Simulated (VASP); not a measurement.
**Pt: relaxation of cell and atoms with PBE**

The system is Pt.

```xyz
1
Lattice="0.0000 1.9836 1.9836 1.9836 0.0000 1.9836 1.9836 1.9836 0.0000" Properties=species:S:1:pos:R:3 pbc="T T T"
Pt    0.0000    0.0000    0.0000
```

| Item | Value |
| --- | --- |
| Program | VASP 6.6.1 |
| Task | relaxation of cell and atoms |
| Functional | PBE |
| Potentials or basis | VASP PAW PBE potentials, release 64 (Pt) |
| Cutoff | 500 eV |
| k mesh | 18 × 18 × 18 |
| Occupations | gaussian, width 0.1 eV |
| Spin | no spin polarisation |
| Dipole correction | no |
| Further INCAR settings | ALGO = Normal; EDIFF = 1e-07; IBRION = 2; EDIFFG = -0.002; NSW = 100; ISIF = 3 |

- Relaxed volume: 15.61 Å³/atom
- Relaxed cell: a = 2.805 Å, b = 2.805 Å, c = 2.805 Å, α = 60.00°, β = 60.00°, γ = 60.00°
- Space group after relaxing (to 0.1 Å): Fm-3m (No. 225)
- Energy gained by relaxing: 0.0 meV/atom
- Ionic steps: 3
- Pressure after relaxing: 0.0 GPa
- Band gap on the k mesh: zero (bands 5 and 6 overlap by 2.10 eV)

Final structure:
```cif
data_structure
_symmetry_space_group_name_H-M 'P 1'
_symmetry_Int_Tables_number 1
_cell_length_a 2.8054
_cell_length_b 2.8054
_cell_length_c 2.8054
_cell_angle_alpha 60.000
_cell_angle_beta 60.000
_cell_angle_gamma 60.000
_cell_volume 15.61
loop_
_atom_site_label
_atom_site_type_symbol
_atom_site_fract_x
_atom_site_fract_y
_atom_site_fract_z
_atom_site_occupancy
Pt1 Pt 0.00000 0.00000 0.00000 1
```

Levels at points of the mesh, in eV from the Fermi level:
```csv
k point,band 3,band 4,band 5,band 6,band 7,band 8
"(0.00, 0.00, 0.00)",-3.58,-3.58,-1.55,-1.55,14.73,19.50
"(0.50, 0.00, 0.00)",-3.64,-0.33,0.03,0.03,5.58,14.29
"(0.50, 0.50, 0.00)",0.00,0.45,0.45,1.85,8.51,11.28
```

Run time: 28 s on 1 thread of Intel Xeon 8259CL (shared host), peak memory 0.15 GiB.

Caveat: spin-orbit coupling is left out, which moves the levels of the heavy elements.
